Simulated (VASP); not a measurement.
# V (P6/mmm) in VASP: single point with PBE

Aim: the single point of V with PBE.

All numbers are computed with VASP 6.6.1; they aren't measurements. Logs are shortened: lines on timing, memory, paths and dates and some standing lists are left out, and cuts for length are marked.

### Step 1. The cell of the first run

Symmetry: P6/mmm, No. 191, hexagonal system. The conventional cell has a = 2.601 Å, b = 2.601 Å, c = 2.419 Å, α = 90.00°, β = 90.00°, γ = 120.00°. V (site symmetry 6/mmm) has 8 V at 2.42 to 2.60 Å within 3.2 Å.

This isn't the form of V at room conditions, which is bcc.

### Step 2. Single point, PBE

Contents of INCAR:

```
SYSTEM = V
PREC = Accurate ; ENCUT = 500
EDIFF = 1E-6 ; ISMEAR = 0
SIGMA = 0.1 ; LREAL = .False.
LASPH = .True. ; NELM = 120
ALGO = Normal ; ISIF = 2
LWAVE = .False. ; LCHARG = .False.
GGA = PE ; NBANDS = 12
GGA_COMPAT = .False.
```

Contents of KPOINTS:

```
regular mesh
0
Gamma
  24 24 22
  0 0 0
```

Contents of POSCAR:

```
V
1.0
    2.6013916419      0.0000000000      0.0000000000
   -1.3006958210      2.2528712471      0.0000000000
    0.0000000000      0.0000000000      2.4191725128
V
1
Direct
    0.0000000000      0.0000000000      0.5000000000
```

Potentials or basis: VASP PAW PBE potentials, release 64 (V_sv).

Run with:

```sh
$ cat potpaw_PBE.64/V_sv/POTCAR > POTCAR
$ mpirun -np 1 vasp_std > vasp.out
```

OUTCAR:

```text
SYSTEM = V
   PREC = Accurate
   ENCUT = 500
   EDIFF = 1E-6
   ISMEAR = 0
   LREAL = .False.
   LASPH = .True.
   NELM = 120
   ISIF = 2
   GGA = PE

 ion  position               nearest neighbor table
   1  0.000  0.000  0.500-

  LATTYP: Found a hexagonal cell.
 ALAT       =     2.6013916419
 C/A-ratio  =     0.9299532119

  Lattice vectors:

 A1 = (   2.6013916419,   0.0000000000,   0.0000000000)
 A2 = (  -1.3006958210,   2.2528712471,   0.0000000000)
 A3 = (   0.0000000000,   0.0000000000,   2.4191725128)

Analysis of symmetry for initial positions (statically):
=====================================================================
 Subroutine PRICEL returns:
 Original cell was already a primitive cell.

 Routine SETGRP: Setting up the symmetry group for a
 hexagonal supercell.

 Subroutine GETGRP returns: Found 24 space group operations
 (whereof 24 operations were pure point group operations)
 out of a pool of 24 trial point group operations.

The static configuration has the point symmetry D_6h.

Analysis of symmetry for dynamics (positions and initial velocities):
=====================================================================
 Subroutine PRICEL returns:
 Original cell was already a primitive cell.

 Routine SETGRP: Setting up the symmetry group for a
 hexagonal supercell.

 Subroutine GETGRP returns: Found 24 space group operations
 (whereof 24 operations were pure point group operations)
 out of a pool of 24 trial point group operations.

The dynamic configuration has the point symmetry D_6h.

 Subroutine INISYM returns: Found 24 space group operations
 (whereof 24 operations are pure point group operations),
 and found     1 'primitive' translations

----------------------------------------------------------------------------------------

                                     Primitive cell

  volume of cell :      14.1778

  direct lattice vectors                    reciprocal lattice vectors
     2.601391642  0.000000000  0.000000000     0.384409631  0.221939004  0.000000000
    -1.300695821  2.252871247  0.000000000     0.000000000  0.443878007  0.000000000
     0.000000000  0.000000000  2.419172513     0.000000000  0.000000000  0.413364485

  length of vectors
     2.601391642  2.601391642  2.419172513     0.443878007  0.443878007  0.413364485

  position of ions in fractional coordinates (direct lattice)
     0.000000000  0.000000000  0.500000000

  ion indices of the primitive-cell ions
   primitive index   ion index
                 1           1

----------------------------------------------------------------------------------------

 KPOINTS: regular mesh

Automatic generation of k-mesh.
 Grid dimensions read from file:
 generate k-points for:   24   24   22

 Generating k-lattice:

  Cartesian coordinates                     Fractional coordinates (reciprocal lattice)
     0.016017068  0.009247458  0.000000000     0.041666667 -0.000000000  0.000000000
     0.000000000  0.018494917  0.000000000     0.000000000  0.041666667  0.000000000
     0.000000000  0.000000000  0.018789295     0.000000000  0.000000000  0.045454545

  Length of vectors
     0.018494917  0.018494917  0.018789295

  Shift w.r.t. Gamma in fractional coordinates (k-lattice)
     0.000000000  0.000000000  0.000000000

 Subroutine IBZKPT returns following result:
 ===========================================

 Found    732 irreducible k-points:

 Following reciprocal coordinates:
            Coordinates               Weight
  0.000000  0.000000  0.000000      1.000000
  0.041667  0.000000  0.000000      6.000000
  0.083333 -0.000000  0.000000      6.000000
  0.125000  0.000000  0.000000      6.000000
  0.166667 -0.000000  0.000000      6.000000
  0.208333  0.000000  0.000000      6.000000
[... 16 lines left out ...]
  0.416667  0.041667  0.000000     12.000000
  0.458333  0.041667  0.000000     12.000000
 [... further k-points ...]
   k-points           NKPTS =    732   k-points in BZ     NKDIM =    732   number of bands    NBANDS=     12
   number of dos      NEDOS =    301   number of ions     NIONS =      1
   total plane-waves  NPLWV =   7200
   dimension x,y,z NGX =    20 NGY =   20 NGZ =   18
   dimension x,y,z NGXF=    40 NGYF=   40 NGZF=   36
   ions per type =               1
   NGX,Y,Z   is equivalent  to a cutoff of  12.78, 12.78, 12.37 a.u.
   NGXF,Y,Z  is equivalent  to a cutoff of  25.56, 25.56, 24.74 a.u.
 SYSTEM =  V
   PREC   = accura    normal or accurate (medium, high low for compatibility)
   ISTART =      0    job   : 0-new  1-cont  2-samecut
   ICHARG =      2    charge: 1-file 2-atom 10-const
   ISPIN  =      1    spin polarized calculation?
   LNONCOLLINEAR =      F non collinear calculations
   LSORBIT =      F    spin-orbit coupling
   LASPH  =      T    aspherical Exc in radial PAW
   ENCUT  =  500.0 eV  36.75 Ry    6.06 a.u.   4.74  4.74  4.41*2*pi/ulx,y,z
   NELM   =    120;   NELMIN=  2; NELMDL= -5     # of ELM steps
   EDIFF  = 0.1E-05   stopping-criterion for ELM
   LREAL  =      F    real-space projection
   EDIFFG = 0.1E-04   stopping-criterion for IOM
   NSW    =      0    number of steps for IOM
   IBRION =     -1    ionic relax: 0-MD 1-quasi-New 2-CG
   NFREE  =      0    steps in history (QN), initial steepest desc. (CG)
   ISIF   =      2    stress and relaxation
   ISYM   =      2    0-nonsym 1-usesym 2-fastsym
   POTIM  = 0.5000    time-step for ionic-motion
   TEBEG  =    0.0;   TEEND  =   0.0 temperature during run
   PSTRESS=    0.0 pullay stress
   NELECT =      13.0000    total number of electrons
   NUPDOWN=      -1.0000    fix difference up-down
   EMIN   =  10.00;   EMAX   =-10.00  energy-range for DOS
   EFERMI =   0.00;   METHOD = LEGACY
   ISMEAR =     0;   SIGMA  =   0.10  broadening in eV -4-tet -1-fermi 0-gaus
   EFERMI_NEDOS =   21; number of points for ismear=-14 and -15
   IALGO  =     38    algorithm
   IMIX   =      4    mixing-type and parameters
     AMIX     =   0.40;   BMIX     =  1.00
     AMIX_MAG =   1.60;   BMIX_MAG =  1.00
  volume/ion in A,a.u.               =      14.18        95.68
  Fermi-wavevector in a.u.,A,eV,Ry     =   1.590449  3.005512 34.416300  2.529527
  Thomas-Fermi vector in A             =   2.689142
   LORBIT       =      0    0 simple, 1 ext, 2 COOP (PROOUT), +10 PAW based schemes
   GGA     = PE    functional components
   LHFCALC =     F    Hartree Fock is set to
   AEXX    =    0.0000 exact exchange contribution
   IVDW    =     0    specifies the selected vdW correction
   LEPSILON=     F    determine dielectric tensor
   LRPA    =     F    only Hartree local field effects (RPA)
 non-spin polarized calculation
 Gauss-broadening in eV      SIGMA  =   0.10
  energy-cutoff  :      500.00
  volume of cell :       14.18
 maximum number of plane-waves:       381
 NGX is ok and might be reduce to    20

 number of electron      12.9999988 magnetization

 Free energy of the ion-electron system (eV)
  ---------------------------------------------------
  ext. energy  EPLUGINS =         0.00000000
  ---------------------------------------------------
  free energy    TOTEN  =        -8.52143720 eV

  energy without entropy =       -8.51650144  energy(sigma->0) =       -8.51896932

 E-fermi :   9.4291     XC(G=0): -12.5697

 val. band max:        9.4282431235   @ k =   0.3333   0.1250   0.5000
 cond. band min:       9.4310473320   @ k =   0.2083   0.0833   0.2727
 fundamental gap:      0.0028042085
 Fermi energy:         9.4291073926

 k-point     1 :       0.0000    0.0000    0.0000
  band No.  band energies     occupation
      1     -54.6889      2.00000
      2     -27.9887      2.00000
      3     -27.9887      2.00000
      4     -27.9235      2.00000
      5       2.7298      2.00000
      6       7.0461      2.00000
      7       9.6183      0.00745
      8       9.6183      0.00745
      9      12.7494      0.00000
     10      12.7494      0.00000
     11      26.9569      0.00000
     12      27.8709      0.00000

 k-point     2 :       0.0417    0.0000    0.0000
  band No.  band energies     occupation
      1     -54.6861      2.00000
      2     -28.0044      2.00000
      3     -27.9922      2.00000
      4     -27.9219      2.00000
      5       2.7921      2.00000
      6       7.0676      2.00000
      7       9.5697      0.04682
      8       9.6624      0.00097
      9      12.7127      0.00000
     10      12.7431      0.00000
     11      26.9551      0.00000
     12      27.9671      0.00000

 k-point     3 :       0.0833   -0.0000    0.0000
  band No.  band energies     occupation
      1     -54.6777      2.00000
      2     -28.0503      2.00000
      3     -28.0024      2.00000
      4     -27.9171      2.00000
      5       2.9765      2.00000
      6       7.1306      2.00000
      7       9.4318      0.96945
      8       9.7930      0.00000
      9      12.6068      0.00000
     10      12.7249      0.00000
     11      26.8869      0.00000
     12      28.2506      0.00000
[... 286 lines left out ...]
 k-point    23 :       0.4167    0.0417    0.0000
  band No.  band energies     occupation
      1     -54.5259      2.00000
      2     -28.8387      2.00000
      3     -28.1923      2.00000
      4     -27.8312      2.00000
      5       6.1131      2.00000
      6       7.7638      2.00000
      7       9.6665      0.00079
      8      11.0360      0.00000
      9      12.3856      0.00000
     10      12.8056      0.00000
     11      18.4105      0.00000
     12      24.6231      0.00000

 k-point    24 :       0.4583    0.0417    0.0000
  band No.  band energies     occupation
      1     -54.5201      2.00000
      2     -28.8671      2.00000
      3     -28.1992      2.00000
      4     -27.8280      2.00000
      5       6.1294      2.00000
      6       7.8395      2.00000
      7       9.8693      0.00000
      8      10.9860      0.00000
      9      12.3734      0.00000
     10      12.9606      0.00000
     11      17.9725      0.00000
     12      24.4160      0.00000

 [... further k-points ...]
[... 5 lines left out ...]
  --------------------------------------------------------------------------------------
  -------------------------------------------------------------------------------------
  Total        0.0070208      0.0070208      0.0259746     -0.0000000     -0.0000000      0.0000000
  in kB        0.7933937      0.7933937      2.9352897     -0.0000000     -0.0000000      0.0000000
  external PRESSURE =       1.5073591 kB  Pullay stress =       0.0000000 kB

 VOLUME and BASIS-vectors are now :
 -----------------------------------------------------------------------------
  energy-cutoff  :      500.00
  volume of cell :       14.18
      direct lattice vectors                 reciprocal lattice vectors
     2.601391642  0.000000000  0.000000000     0.384409631  0.221939004  0.000000000
    -1.300695821  2.252871247  0.000000000     0.000000000  0.443878007  0.000000000
     0.000000000  0.000000000  2.419172513     0.000000000  0.000000000  0.413364485

 POSITION                                       TOTAL-FORCE (eV/Angst)
 -----------------------------------------------------------------------------------
      0.00000      0.00000      1.20959         0.000000      0.000000      0.000000
 -----------------------------------------------------------------------------------
    total drift:                               -0.000000      0.000000      0.000000

  FREE ENERGIE OF THE ION-ELECTRON SYSTEM (eV)
  ---------------------------------------------------
  free  energy   TOTEN  =        -8.5214371977 eV

  energy  without entropy=       -8.5165014411  energy(sigma->0) =       -8.51896932
```

It took 72 s on 1 thread of Intel Xeon 8481C, shared host; peak memory 0.22 GiB.

What came out:

```yaml
Free_energy: -8.5214 eV
Pressure: 0.2 GPa
Band_gap_on_the_k_mesh: zero (an odd number of electrons rules out a gap without spin polarisation)
```
